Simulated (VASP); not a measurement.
# W (Im-3m) in VASP: single point with PBE+D3(BJ)

Aim: the single point of W with PBE+D3(BJ).

Everything below comes from runs of VASP 6.6.1. Logs are shortened: lines on timing, memory, paths and dates and some standing lists are left out, and cuts for length are marked.

**1. The cell of the first run**

It takes space group Im-3m (No. 229, cubic). The conventional cell has a = 3.160 Å, b = 3.160 Å, c = 3.160 Å, α = 90.00°, β = 90.00°, γ = 90.00°. W (site symmetry m-3m) has 14 W at 2.74 to 3.16 Å within 3.6 Å.

**2. Single point, PBE+D3(BJ)**

The input, INCAR:

```
PREC = Accurate ; ENCUT = 500
EDIFF = 1E-6 ; ISMEAR = 0
SIGMA = 0.1 ; LREAL = False
LASPH = True ; NELM = 120
ALGO = Normal ; ISIF = 2
LWAVE = False ; LCHARG = False
GGA = PE ; IVDW = 12
NBANDS = 13 ; GGA_COMPAT = False
```

The input, KPOINTS:

```
Automatic mesh
0
Gamma
  18 18 18
```

The input, POSCAR:

```
W
1.0
   -1.5797573758      1.5797573758      1.5797573758
    1.5797573758     -1.5797573758      1.5797573758
    1.5797573758      1.5797573758     -1.5797573758
W
1
Direct
    0.0000000000      0.0000000000      0.0000000000
```

Potentials or basis: VASP PAW PBE potentials, release 64 (W_sv).

Started as:

```
$ cat potpaw_PBE.64/W_sv/POTCAR > POTCAR
$ mpirun -np 1 vasp_std > vasp.out
```

OUTCAR:

```text
PREC = Accurate
   ENCUT = 500
   EDIFF = 1E-6
   ISMEAR = 0
   LREAL = False
   LASPH = True
   NELM = 120
   ISIF = 2
   GGA = PE
   IVDW = 12
 IVDW          = 12

 ion  position               nearest neighbor table
   1  0.000  0.000  0.000-

  LATTYP: Found a body centered cubic cell.
 ALAT       =     3.1595147516

  Lattice vectors:

 A1 = (  -1.5797573758,   1.5797573758,   1.5797573758)
 A2 = (   1.5797573758,  -1.5797573758,   1.5797573758)
 A3 = (   1.5797573758,   1.5797573758,  -1.5797573758)

Analysis of symmetry for initial positions (statically):
=====================================================================
 Subroutine PRICEL returns:
 Original cell was already a primitive cell.

 Routine SETGRP: Setting up the symmetry group for a
 body centered cubic supercell.

 Subroutine GETGRP returns: Found 48 space group operations
 (whereof 48 operations were pure point group operations)
 out of a pool of 48 trial point group operations.

The static configuration has the point symmetry O_h .

Analysis of symmetry for dynamics (positions and initial velocities):
=====================================================================
 Subroutine PRICEL returns:
 Original cell was already a primitive cell.

 Routine SETGRP: Setting up the symmetry group for a
 body centered cubic supercell.

 Subroutine GETGRP returns: Found 48 space group operations
 (whereof 48 operations were pure point group operations)
 out of a pool of 48 trial point group operations.

The dynamic configuration has the point symmetry O_h .

 Subroutine INISYM returns: Found 48 space group operations
 (whereof 48 operations are pure point group operations),
 and found     1 'primitive' translations

----------------------------------------------------------------------------------------

                                     Primitive cell

  volume of cell :      15.7700

  direct lattice vectors                    reciprocal lattice vectors
    -1.579757376  1.579757376  1.579757376     0.000000000  0.316504298  0.316504298
     1.579757376 -1.579757376  1.579757376     0.316504298  0.000000000  0.316504298
     1.579757376  1.579757376 -1.579757376     0.316504298  0.316504298  0.000000000

  length of vectors
     2.736220039  2.736220039  2.736220039     0.447604671  0.447604671  0.447604671

  position of ions in fractional coordinates (direct lattice)
     0.000000000  0.000000000  0.000000000

  ion indices of the primitive-cell ions
   primitive index   ion index
                 1           1

----------------------------------------------------------------------------------------

 KPOINTS: Automatic mesh

Automatic generation of k-mesh.
 Grid dimensions read from file:
 generate k-points for:   18   18   18

 Generating k-lattice:

  Cartesian coordinates                     Fractional coordinates (reciprocal lattice)
     0.000000000  0.017583572  0.017583572     0.055555556  0.000000000  0.000000000
     0.017583572  0.000000000  0.017583572     0.000000000  0.055555556  0.000000000
     0.017583572  0.017583572  0.000000000     0.000000000  0.000000000  0.055555556

  Length of vectors
     0.024866926  0.024866926  0.024866926

  Shift w.r.t. Gamma in fractional coordinates (k-lattice)
     0.000000000  0.000000000  0.000000000

 Subroutine IBZKPT returns following result:
 ===========================================

 Found    195 irreducible k-points:

 Following reciprocal coordinates:
            Coordinates               Weight
  0.000000  0.000000  0.000000      1.000000
  0.055556  0.000000  0.000000     12.000000
  0.111111  0.000000  0.000000     12.000000
  0.166667  0.000000  0.000000     12.000000
  0.222222  0.000000  0.000000     12.000000
  0.277778  0.000000  0.000000     12.000000
[... 16 lines left out ...]
  0.333333  0.111111  0.000000     48.000000
  0.388889  0.111111 -0.000000     48.000000
 [... further k-points ...]
   k-points           NKPTS =    195   k-points in BZ     NKDIM =    195   number of bands    NBANDS=     13
   number of dos      NEDOS =    301   number of ions     NIONS =      1
   total plane-waves  NPLWV =   8000
   dimension x,y,z NGX =    20 NGY =   20 NGZ =   20
   dimension x,y,z NGXF=    40 NGYF=   40 NGZF=   40
   ions per type =               1
   NGX,Y,Z   is equivalent  to a cutoff of  12.15, 12.15, 12.15 a.u.
   NGXF,Y,Z  is equivalent  to a cutoff of  24.30, 24.30, 24.30 a.u.
 SYSTEM =  unknown system
   PREC   = accura    normal or accurate (medium, high low for compatibility)
   ISTART =      0    job   : 0-new  1-cont  2-samecut
   ICHARG =      2    charge: 1-file 2-atom 10-const
   ISPIN  =      1    spin polarized calculation?
   LNONCOLLINEAR =      F non collinear calculations
   LSORBIT =      F    spin-orbit coupling
   LASPH  =      T    aspherical Exc in radial PAW
   ENCUT  =  500.0 eV  36.75 Ry    6.06 a.u.   4.99  4.99  4.99*2*pi/ulx,y,z
   NELM   =    120;   NELMIN=  2; NELMDL= -5     # of ELM steps
   EDIFF  = 0.1E-05   stopping-criterion for ELM
   LREAL  =      F    real-space projection
   EDIFFG = 0.1E-04   stopping-criterion for IOM
   NSW    =      0    number of steps for IOM
   IBRION =     -1    ionic relax: 0-MD 1-quasi-New 2-CG
   NFREE  =      0    steps in history (QN), initial steepest desc. (CG)
   ISIF   =      2    stress and relaxation
   ISYM   =      2    0-nonsym 1-usesym 2-fastsym
   POTIM  = 0.5000    time-step for ionic-motion
   TEBEG  =    0.0;   TEEND  =   0.0 temperature during run
   PSTRESS=    0.0 pullay stress
   NELECT =      14.0000    total number of electrons
   NUPDOWN=      -1.0000    fix difference up-down
   EMIN   =  10.00;   EMAX   =-10.00  energy-range for DOS
   EFERMI =   0.00;   METHOD = LEGACY
   ISMEAR =     0;   SIGMA  =   0.10  broadening in eV -4-tet -1-fermi 0-gaus
   EFERMI_NEDOS =   21; number of points for ismear=-14 and -15
   IALGO  =     38    algorithm
   IMIX   =      4    mixing-type and parameters
     AMIX     =   0.40;   BMIX     =  1.00
     AMIX_MAG =   1.60;   BMIX_MAG =  1.00
  volume/ion in A,a.u.               =      15.77       106.42
  Fermi-wavevector in a.u.,A,eV,Ry     =   1.573405  2.973304 33.682616  2.475602
  Thomas-Fermi vector in A             =   2.674694
   LORBIT       =      0    0 simple, 1 ext, 2 COOP (PROOUT), +10 PAW based schemes
   GGA     = PE    functional components
   LHFCALC =     F    Hartree Fock is set to
   AEXX    =    0.0000 exact exchange contribution
   IVDW    =    12    specifies the selected vdW correction
   LEPSILON=     F    determine dielectric tensor
   LRPA    =     F    only Hartree local field effects (RPA)
 non-spin polarized calculation
 Gauss-broadening in eV      SIGMA  =   0.10
  energy-cutoff  :      500.00
  volume of cell :       15.77
 maximum number of plane-waves:       418
   NGX =  9   NGY =  9   NGZ =  9

 number of electron      14.0000004 magnetization

 Free energy of the ion-electron system (eV)
  ---------------------------------------------------
  ext. energy  EPLUGINS =         0.00000000
  ---------------------------------------------------
  free energy    TOTEN  =       -12.94153616 eV

  energy without entropy =      -12.93809155  energy(sigma->0) =      -12.93981386

 E-fermi :  11.5153     XC(G=0): -13.6697

 val. band max:       11.5123984573   @ k =  -0.2778   0.3333   0.2222
 cond. band min:      11.5264144290   @ k =   0.5000   0.5000   0.2222
 fundamental gap:      0.0140159717
 Fermi energy:        11.5153394713

 k-point     1 :       0.0000    0.0000    0.0000
  band No.  band energies     occupation
      1     -62.6542      2.00000
      2     -26.2087      2.00000
      3     -26.2087      2.00000
      4     -26.2087      2.00000
      5       1.8526      2.00000
      6      10.2830      2.00000
      7      10.2830      2.00000
      8      10.2830      2.00000
      9      13.7943      0.00000
     10      13.7943      0.00000
     11      26.0471      0.00000
     12      26.0471      0.00000
     13      26.0471      0.00000

 k-point     2 :       0.0556    0.0000    0.0000
  band No.  band energies     occupation
      1     -62.6501      2.00000
      2     -26.2516      2.00000
      3     -26.2221      2.00000
      4     -26.2089      2.00000
      5       2.0035      2.00000
      6      10.1904      2.00000
      7      10.2624      2.00000
      8      10.4284      2.00000
      9      13.6441      0.00000
     10      13.7949      0.00000
     11      26.1776      0.00000
     12      26.3037      0.00000
     13      26.4226      0.00000

 k-point     3 :       0.1111    0.0000    0.0000
  band No.  band energies     occupation
      1     -62.6384      2.00000
      2     -26.3736      2.00000
      3     -26.2602      2.00000
      4     -26.2096      2.00000
      5       2.4393      2.00000
      6       9.9348      2.00000
      7      10.1730      2.00000
      8      10.8599      2.00000
      9      13.3230      0.00000
     10      13.8040      0.00000
     11      26.5061      0.00000
     12      27.0496      0.00000
     13      27.3821      0.00000
[... 305 lines left out ...]
 k-point    23 :       0.3333    0.1111    0.0000
  band No.  band energies     occupation
      1     -62.5281      2.00000
      2     -27.3483      2.00000
      3     -26.6256      2.00000
      4     -26.2727      2.00000
      5       5.6599      2.00000
      6       8.2238      2.00000
      7      10.2002      2.00000
      8      13.4794      0.00000
      9      14.6758      0.00000
     10      16.9428      0.00000
     11      23.6056      0.00000
     12      24.9245      0.00000
     13      29.4413      0.00000

 k-point    24 :       0.3889    0.1111   -0.0000
  band No.  band energies     occupation
      1     -62.5168      2.00000
      2     -27.4380      2.00000
      3     -26.6699      2.00000
      4     -26.2742      2.00000
      5       5.6522      2.00000
      6       8.0813      2.00000
      7      10.9363      2.00000
      8      13.5656      0.00000
      9      14.9080      0.00000
     10      17.9964      0.00000
     11      22.5195      0.00000
     12      24.1151      0.00000
     13      28.4197      0.00000

 [... further k-points ...]

------------------------ aborting loop because EDIFF is reached ----------------------------------------

 Edisp (eV)   -0.69902

 E8    (eV) :    -0.3584

  FORCE on cell =-STRESS in cart. coord.  units (eV):
  Direction    XX          YY          ZZ          XY          YZ          ZX
  --------------------------------------------------------------------------------------
  -------------------------------------------------------------------------------------
  Total       0.05211     0.05211     0.05211    -0.00000    -0.00000     0.00000
  in kB       5.29421     5.29421     5.29421    -0.00000    -0.00000     0.00000
  external pressure =        5.29 kB  Pullay stress =        0.00 kB

 VOLUME and BASIS-vectors are now :
 -----------------------------------------------------------------------------
  energy-cutoff  :      500.00
  volume of cell :       15.77
      direct lattice vectors                 reciprocal lattice vectors
    -1.579757376  1.579757376  1.579757376     0.000000000  0.316504298  0.316504298
     1.579757376 -1.579757376  1.579757376     0.316504298  0.000000000  0.316504298
     1.579757376  1.579757376 -1.579757376     0.316504298  0.316504298  0.000000000

 POSITION                                       TOTAL-FORCE (eV/Angst)
 -----------------------------------------------------------------------------------
      0.00000      0.00000      0.00000         0.000000     -0.000000      0.000000
 -----------------------------------------------------------------------------------
    total drift:                                0.000000     -0.000000      0.000000

  FREE ENERGIE OF THE ION-ELECTRON SYSTEM (eV)
  ---------------------------------------------------
  free  energy   TOTEN  =       -13.6405517100 eV

  energy  without entropy=      -13.6371070951  energy(sigma->0) =      -13.63882940
```

It took 22 s on 1 thread of Intel Xeon (Emerald Rapids), shared host; peak memory 0.16 GiB.

Results:

* Free energy: -13.6406 eV
* Pressure: 0.5 GPa
* Band gap on the k mesh: zero (bands 7 and 8 overlap by 6.44 eV)
* Dispersion energy per atom: -0.699 eV

Caveat: spin-orbit coupling is left out, which moves the levels of the heavy elements.
